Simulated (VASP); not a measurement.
# WO (P6_3/mmc) in VASP: notebook, part 2 of 2

VASP 6.6.1. The steps go on from the part before.

### Step 3. Relaxation of cell and atoms, PBEsol

This run uses another cell than the first one, of 8.36 Å³/atom.

Contents of INCAR:

```
SYSTEM = WO
ALGO     = Normal         ! electronic algorithm
EDIFF    = 1E-6           ! SCF threshold, eV
EDIFFG   = -0.05          ! ionic threshold
ENCUT    = 600            ! plane-wave cutoff, eV
GGA      = PS             ! functional
IBRION   = 2              ! ionic algorithm
ISIF     = 3              ! what is computed and relaxed
ISMEAR   = 0              ! smearing method
LASPH    = .True.         ! aspherical terms in the spheres
LCHARG   = .False.        ! write CHGCAR
LREAL    = .False.        ! projectors in reciprocal space
LWAVE    = .False.        ! write WAVECAR
NELM     = 80             ! most SCF steps
NSW      = 100            ! ionic steps
PREC     = Accurate       ! precision mode
SIGMA    = 0.1            ! smearing width, eV
```

Contents of KPOINTS:

```
k-points
0
Gamma
  6 6 4
  0 0 0
```

Contents of POSCAR:

```
WO
1.0
    2.9201847343      0.0000000000      0.0000000000
   -1.4600923672      2.5289541637      0.0000000000
    0.0000000000      0.0000000000      4.5262863382
W O
2 2
Direct
    0.0000000000      0.0000000000      0.0000000000
    0.0000000000      0.0000000000      0.5000000000
    0.3333333333      0.6666666667      0.2500000000
    0.6666666667      0.3333333333      0.7500000000
```

Potentials or basis: VASP PAW PBE potentials, release 64 (W_sv, O).

Command:

```sh
> cat potpaw_PBE.64/W_sv/POTCAR potpaw_PBE.64/O/POTCAR > POTCAR
> mpirun -np 1 vasp_std > vasp.out
```

It took 6.2 min on 1 thread of Intel Xeon 8259CL, shared host; peak memory 0.18 GiB.

It converged, with:

| Item | Value |
| --- | --- |
| Free energy | -39.5376 eV |
| Relaxed volume | 10.34 Å³/atom |
| Relaxed cell | a = 2.786 Å, b = 2.786 Å, c = 6.158 Å, α = 90.00°, β = 90.00°, γ = 120.00° |
| Space group after relaxing (to 0.1 Å) | P6_3/mmc (No. 194) |
| Pressure after relaxing | 0.1 GPa |
| Band gap on the k mesh | zero (bands 20 and 21 overlap by 2.42 eV) |

Stress tensor (GPa, compression positive):
```
0.07 0.00 0.00
0.00 0.07 0.00
0.00 0.00 0.28
```

Final structure:
```cif
data_structure
_symmetry_space_group_name_H-M 'P 1'
_symmetry_Int_Tables_number 1
_cell_length_a 2.7855
_cell_length_b 2.7855
_cell_length_c 6.1581
_cell_angle_alpha 90.000
_cell_angle_beta 90.000
_cell_angle_gamma 120.000
_cell_volume 41.38
loop_
_atom_site_label
_atom_site_type_symbol
_atom_site_fract_x
_atom_site_fract_y
_atom_site_fract_z
_atom_site_occupancy
W1 W 0.00000 0.00000 0.00000 1
W2 W 0.00000 0.00000 0.50000 1
O1 O 0.33333 0.66667 0.25000 1
O2 O 0.66667 0.33333 0.75000 1
```

Levels at points of the mesh, in eV from the Fermi level:
```csv
k point,band 18,band 19,band 20,band 21,band 22,band 23
"(0.00, 0.00, 0.00)",-2.08,-1.77,-1.77,-0.97,-0.97,-0.89
"(0.50, 0.00, 0.00)",-4.67,-0.08,0.53,1.94,2.22,3.12
"(0.00, 0.00, 0.50)",-3.94,-0.99,-0.99,-0.99,-0.99,1.26
"(0.50, 0.00, 0.50)",-4.66,1.43,1.43,1.82,1.82,2.04
```

Caveat: the k points lie up to 0.43 Å⁻¹ apart in the final cell, too coarse for converged energies and pressures of a metal; the volume moved by over 15 % at a fixed basis, so the end points are rough; the PAW data sets were made with another functional, which shifts forces and pressure a little; spin-orbit coupling is left out, which moves the levels of the heavy elements.

### Step 4. Single point, PBEsol

This run uses another cell than the first one, of 10.48 Å³/atom.

Contents of INCAR:

```
PREC = Accurate ; ENCUT = 520
EDIFF = 1E-7 ; ISMEAR = 0
SIGMA = 0.1 ; LREAL = F
LASPH = T ; NELM = 100
ALGO = Normal ; ISIF = 2
LWAVE = F ; LCHARG = F
GGA = PS ; NBANDS = 28
```

Contents of KPOINTS:

```
regular mesh
0
Gamma
  18 18 8
```

Contents of POSCAR:

```
WO
1.0
    2.7507571641      0.0000000000      0.0000000000
   -1.3753785820      2.3822255837      0.0000000000
    0.0000000000      0.0000000000      6.3950302250
W O
2 2
Direct
    0.0000000000      0.0000000000      0.0000000000
    0.0000000000      0.0000000000      0.5000000000
    0.3333333333      0.6666666667      0.2500000000
    0.6666666667      0.3333333333      0.7500000000
```

Command:

```sh
> cat potpaw_PBE.64/W_sv/POTCAR potpaw_PBE.64/O/POTCAR > POTCAR
> mpirun -np 1 vasp_std > vasp.out
```

Wall time 4.1 min (1 thread of Intel Xeon 8259CL, shared host); peak memory 0.29 GiB.

Results (log left out):

```yaml
Free_energy: -39.8890 eV
Pressure: 1.7 GPa
Band_gap_on_the_k_mesh: zero (bands 20 and 21 overlap by 2.66 eV)
```

Stress tensor (GPa, compression positive):
```
1.56 0.00 0.00
0.00 1.56 0.00
0.00 0.00 1.92
```

Levels at points of the mesh, in eV from the Fermi level:
| k point | band 18 | band 19 | band 20 | band 21 | band 22 | band 23 |
| --- | --- | --- | --- | --- | --- | --- |
| (0.00, 0.00, 0.00) | -2.92 | -1.88 | -1.88 | -0.99 | -0.99 | -0.65 |
| (0.50, 0.00, 0.00) | -5.16 | -0.54 | 0.37 | 1.20 | 2.35 | 3.05 |
| (0.00, 0.00, 0.50) | -4.41 | -1.15 | -1.15 | -1.15 | -1.15 | 1.33 |
| (0.50, 0.00, 0.50) | -5.00 | 1.27 | 1.27 | 1.38 | 1.38 | 1.83 |

Caveat: the PAW data sets were made with another functional, which shifts forces and pressure a little; spin-orbit coupling is left out, which moves the levels of the heavy elements.

### Step 5. Single point, PBEsol

This run uses another cell than the first one, of 13.62 Å³/atom.

Contents of INCAR:

```
SYSTEM = WO
PREC = Accurate
ENCUT = 520
EDIFF = 1E-6
ISMEAR = 0
SIGMA = 0.1
LREAL = .False.
LASPH = .True.
NELM = 80
ALGO = Normal
ISIF = 2
LWAVE = .False.
LCHARG = .False.
GGA = PS
NBANDS = 28
```

Contents of KPOINTS:

```
regular mesh
0
Gamma
  18 18 8
  0 0 0
```

Contents of POSCAR:

```
WO
1.0
    3.0021567919      0.0000000000      0.0000000000
   -1.5010783959      2.5999440479      0.0000000000
    0.0000000000      0.0000000000      6.9794904746
W O
2 2
Direct
    0.0000000000      0.0000000000      0.0000000000
    0.0000000000      0.0000000000      0.5000000000
    0.3333333333      0.6666666667      0.2500000000
    0.6666666667      0.3333333333      0.7500000000
```

Command:

```sh
> cat potpaw_PBE.64/W_sv/POTCAR potpaw_PBE.64/O/POTCAR > POTCAR
> mpirun -np 1 vasp_std > vasp.out
```

Wall time 5.6 min (1 thread of Intel Xeon 8259CL, shared host); peak memory 0.35 GiB.

The run converged. Its results:

| Quantity | Value |
| --- | --- |
| Free energy | -37.7265 eV |
| Pressure | -44.9 GPa |
| Band gap on the k mesh | zero (bands 20 and 21 overlap by 2.08 eV) |

Stress tensor (GPa, compression positive):
```
-47.58   0.00   0.00
  0.00 -47.58   0.00
  0.00   0.00 -39.56
```

Levels at points of the mesh, in eV from the Fermi level:
| k point | band 18 | band 19 | band 20 | band 21 | band 22 | band 23 |
| --- | --- | --- | --- | --- | --- | --- |
| (0.00, 0.00, 0.00) | -1.96 | -1.13 | -1.06 | -1.06 | -0.46 | -0.46 |
| (0.50, 0.00, 0.00) | -3.44 | -0.67 | 0.47 | 0.93 | 1.80 | 2.23 |
| (0.00, 0.00, 0.50) | -3.01 | -0.58 | -0.58 | -0.58 | -0.58 | 0.52 |
| (0.50, 0.00, 0.50) | -3.32 | 0.72 | 0.72 | 1.18 | 1.18 | 1.44 |

Caveat: the stress differs along the axes, from -48 to -40 GPa; the PAW data sets were made with another functional, which shifts forces and pressure a little; spin-orbit coupling is left out, which moves the levels of the heavy elements.

### Step 6. Relaxation of cell and atoms, PBEsol

Contents of INCAR:

```
PREC     = Accurate       # precision mode
ENCUT    = 600            # plane-wave cutoff, eV
EDIFF    = 1E-6           # SCF threshold, eV
ISMEAR   = 0              # smearing method
SIGMA    = 0.1            # smearing width, eV
LREAL    = F              # projectors in reciprocal space
LASPH    = T              # aspherical terms in the spheres
NELM     = 100            # most SCF steps
ALGO     = Normal         # electronic algorithm
ISIF     = 3              # what is computed and relaxed
LWAVE    = F              # write WAVECAR
LCHARG   = F              # write CHGCAR
GGA      = PS             # functional
IBRION   = 2              # ionic algorithm
NSW      = 100            # ionic steps
EDIFFG   = -0.01          # ionic threshold
```

Contents of KPOINTS:

```
regular mesh
0
Gamma
  18 18 8
```

Contents of POSCAR:

```
WO
1.0
    2.7753485392      0.0000000000      0.0000000000
   -1.3876742696      2.4035223393      0.0000000000
    0.0000000000      0.0000000000      6.2484672069
W O
2 2
Direct
    0.0000000000      0.0000000000      0.0000000000
    0.0000000000      0.0000000000      0.5000000000
    0.3333333333      0.6666666667      0.2500000000
    0.6666666667      0.3333333333      0.7500000000
```

Potentials or basis: VASP PAW PBE potentials, release 64 (W_sv, O).

Command:

```sh
> cat potpaw_PBE.64/W_sv/POTCAR potpaw_PBE.64/O/POTCAR > POTCAR
> mpirun -np 1 vasp_std > vasp.out
```

Run time: 14 min. Hardware: 1 thread of Intel Xeon 8259CL, shared host; peak memory 0.34 GiB.

The run converged. Its results:

- Free energy: -39.8945 eV
- Relaxed volume: 10.53 Å³/atom
- Relaxed cell: a = 2.754 Å, b = 2.754 Å, c = 6.417 Å, α = 90.00°, β = 90.00°, γ = 120.00°
- Space group after relaxing (to 0.1 Å): P6_3/mmc (No. 194)
- Energy gained by relaxing: 8.3 meV/atom
- Ionic steps: 5
- Pressure after relaxing: 0.0 GPa
- Band gap on the k mesh: zero (bands 20 and 21 overlap by 2.61 eV)

Step by step:
```csv
step,energy change (eV),largest force (eV/Å),pressure (GPa),volume (Å³)
1,0.0000,0.0000,1.95,41.68
2,-0.0309,0.0000,-2.26,42.44
3,-0.0310,0.0000,-2.07,42.39
4,-0.0263,0.0000,3.65,41.71
5,-0.0332,0.0000,-0.01,42.14
```

Final structure:
```
W O
1.0
     2.75374    0.00000    0.00000
    -1.37687    2.38481    0.00000
     0.00000    0.00000    6.41673
W O
2 2
Direct
  0.00000 0.00000 0.00000
  0.00000 0.00000 0.50000
  0.33333 0.66667 0.25000
  0.66667 0.33333 0.75000
```

Levels at points of the mesh, in eV from the Fermi level:
```tsv
k point	band 17	band 18	band 19	band 20	band 21	band 22	band 23	band 24
(0.00, 0.00, 0.00)	-5.30	-2.93	-1.86	-1.86	-0.97	-0.97	-0.64	1.64
(0.50, 0.00, 0.00)	-5.63	-5.13	-0.55	0.38	1.17	2.36	3.04	4.00
(0.00, 0.00, 0.50)	-4.39	-4.39	-1.14	-1.14	-1.14	-1.14	1.33	1.33
(0.50, 0.00, 0.50)	-4.97	-4.97	1.25	1.25	1.38	1.38	1.83	1.83
```

Caveat: the PAW data sets were made with another functional, which shifts forces and pressure a little; spin-orbit coupling is left out, which moves the levels of the heavy elements.

### Step 7. Overview

```tsv
task	cell	k mesh	cutoff (eV)	gap on the mesh (eV)	pressure (GPa)	relaxed volume (Å³/atom)
single point	a = 2.775, b = 2.775, c = 6.248 Å, angles 90.0, 90.0, 120.0°, 4 atoms	6 × 6 × 4	520	none	1.8	-
relaxation of cell and atoms	relaxed from a = 2.920, b = 2.920, c = 4.526 Å, angles 90.0, 90.0, 120.0°, 4 atoms	6 × 6 × 4	600	none	0.1	10.34
single point	a = 2.751, b = 2.751, c = 6.395 Å, angles 90.0, 90.0, 120.0°, 4 atoms	18 × 18 × 8	520	none	1.7	-
single point	a = 3.002, b = 3.002, c = 6.979 Å, angles 90.0, 90.0, 120.0°, 4 atoms	18 × 18 × 8	520	none	-44.9	-
relaxation of cell and atoms	relaxed from a = 2.775, b = 2.775, c = 6.248 Å, angles 90.0, 90.0, 120.0°, 4 atoms	18 × 18 × 8	600	none	0.0	10.53
```

Alike in all rows: level PBEsol; potentials or basis VASP PAW PBE potentials, release 64 (W_sv, O); no spin polarisation; smearing gaussian 0.1 eV.

Caveats: some runs use coarse meshes; the PAW data sets were made with another functional, which shifts forces and pressure a little; spin-orbit coupling is left out, which moves the levels of the heavy elements; the volume moved by over 15 % at a fixed basis, so the end points are rough (at least some runs); the stress differs along the axes, from -48 to -40 GPa (at least some runs).

Absolute energies hang on the potentials; compare differences alone.
